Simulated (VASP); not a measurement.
Set up this calculation in VASP 6.6.1, as the native input.

* Task: single point
* Functional: PBE
* Potentials or basis: VASP PAW PBE potentials, release 64 (Al)
* Cutoff: 400 eV
* k mesh: 15 × 15 × 1
* Occupations: methfessel-paxton, width 0.1 eV
* Spin: no spin polarisation
* Dipole correction: yes
* Further INCAR settings: ALGO = Normal; EDIFF = 1e-06; NBANDS = 14; NELMDL = -8

The structure of Al lies in POSCAR:

```
Al
1.0
    1.4602435473      2.5292160153      0.0000000000
   -2.9204870946      0.0000000000      0.0000000000
    0.0000000000      0.0000000000     30.1328597695
Al
4
Direct
    0.0000000000      0.0000000000      0.5716542640
    0.6666666667      0.3333333333      0.6476827068
    0.3333333333      0.6666666667      0.7227015411
    0.0000000000      0.0000000000      0.7988516240
```

One way to write it, as run:

INCAR

```
PREC = Accurate
ENCUT = 400
EDIFF = 1E-6
ISMEAR = 1
SIGMA = 0.1
LREAL = False
LASPH = True
NELM = 120
ALGO = Normal
ISIF = 2
LWAVE = False
LCHARG = False
LDIPOL = True
IDIPOL = 3
DIPOL = 0.5 0.5 0.685
GGA = PE
NBANDS = 14
GGA_COMPAT = False
NELMDL = -8
```

KPOINTS

```
regular mesh
0
Gamma
  15 15 1
```

Potentials or basis: VASP PAW PBE potentials, release 64 (Al).

Launch:

```sh
$ cat potpaw_PBE.64/Al/POTCAR > POTCAR
$ mpirun -np 1 vasp_std > vasp.out
```

Results of the run:

* Largest force: 0.011 eV/Å
* Band gap on the k mesh: zero (bands 6 and 7 overlap by 1.91 eV)

Run time: 97 s on 1 thread of Intel Xeon 8481C (shared host), peak memory 0.27 GiB.
